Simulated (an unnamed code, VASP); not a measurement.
## Ti: VASP beside the unnamed code

```
Ti
1.0
     5.29313    0.00000    0.00000
     0.00000    5.68022    0.00000
     0.00000    0.00000    4.62492
Ti
8
Direct
  0.65509 0.50000 0.25000
  0.15509 0.25000 0.25000
  0.65509 0.00000 0.25000
  0.15509 0.75000 0.25000
  0.34491 0.50000 0.75000
  0.84491 0.25000 0.75000
  0.34491 0.00000 0.75000
  0.84491 0.75000 0.75000
```

Change from the starting cell: band edges of the strained film's bulk.

Alike in both runs: task single point; functional PBE; k mesh 7 × 6 × 8; occupations gaussian, width 0.1 eV; no spin polarisation.

|  | VASP | unnamed code |
| --- | --- | --- |
| version | VASP 6.6.1 | unnamed code |
| potentials or method | VASP PAW PBE potentials, release 64 (Ti_sv) | scalar-relativistic, plane waves, PAW |
| plane-wave cutoff (eV) | 550 | 420 |
| valence electrons in the cell | 96 | 96 |

|  | VASP | unnamed code | unnamed code less VASP |
| --- | --- | --- | --- |
| gap on the k mesh at the Fermi level (eV) | none | none | - |
| pressure (GPa) | -0.2 | 0.1 | +0.25 |
| traceless stress, the component that is largest in VASP (GPa) | 3.50 | 3.50 | +0.004 |

A gap of «none» marks a metal or a gap that the smearing closes. With one functional, cell and mesh, what is left measures potentials, basis and numerics.

Run times:

|  | VASP | unnamed code |
| --- | --- | --- |
| wall time | not given | 4.9 s |
| run on | 4 cores (one MPI rank each) | 8 threads |
| processor | Intel Xeon Platinum 8375C (Ice Lake) | Intel Xeon Platinum 8488C (Sapphire Rapids) |
| launch command | `mpirun -np 4 vasp_std > vasp.out` | `dft run input.yaml --threads 8 --pin off --max-ram 20480MiB --backend cpu --events-out ev --progress --plain --runs-dir out` |

Each run was timed once on a host shared with other jobs, which can slow it. A run may also have computed things that aren't shown. The unnamed code was a development build. These times show the scale of the cost.
